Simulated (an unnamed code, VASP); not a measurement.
One calculation of Co, two programs

```
Co
1.0
     3.90669    0.00000    0.00000
    -1.95334    3.38329    0.00000
     0.00000    0.00000    2.40088
Co
3
Direct
  0.00000 0.00000 0.00000
  0.33333 0.66667 0.50000
  0.66667 0.33333 0.50000
```

Alike in both runs: functional PBEsol; k mesh 6 × 6 × 6; occupations gaussian, width 0.1 eV; collinear spin.

The unnamed code relaxed the structure, and its values are those at the end. VASP's run is a single point on that final structure, the one shown.

|  | VASP | unnamed code |
| --- | --- | --- |
| version | VASP 6.6.1 | unnamed code |
| potentials or method | VASP PAW PBE potentials, release 64 (Co_sv) | scalar-relativistic, plane waves, PAW |
| plane-wave cutoff (eV) | 690 | 420 |
| valence electrons in the cell | 51 | 51 |

|  | VASP | unnamed code | unnamed code less VASP |
| --- | --- | --- | --- |
| gap on the k mesh at the Fermi level (eV) | none | none | - |
| pressure (GPa) | -1.4 | 0.0 | +1.33 |
| net moment per atom (μB) | 1.65 | 1.66 | +0.002 |
| size of the moment on the site where the two differ most (μB) | 1.66 | 1.67 | +0.012 |

VASP's potentials were made for PBE, not for PBEsol. Site moments also hang on the region over which each program counts them. A gap of «none» marks a metal or a gap that the smearing closes.

The k mesh is coarse, so the values compare programs but aren't converged.
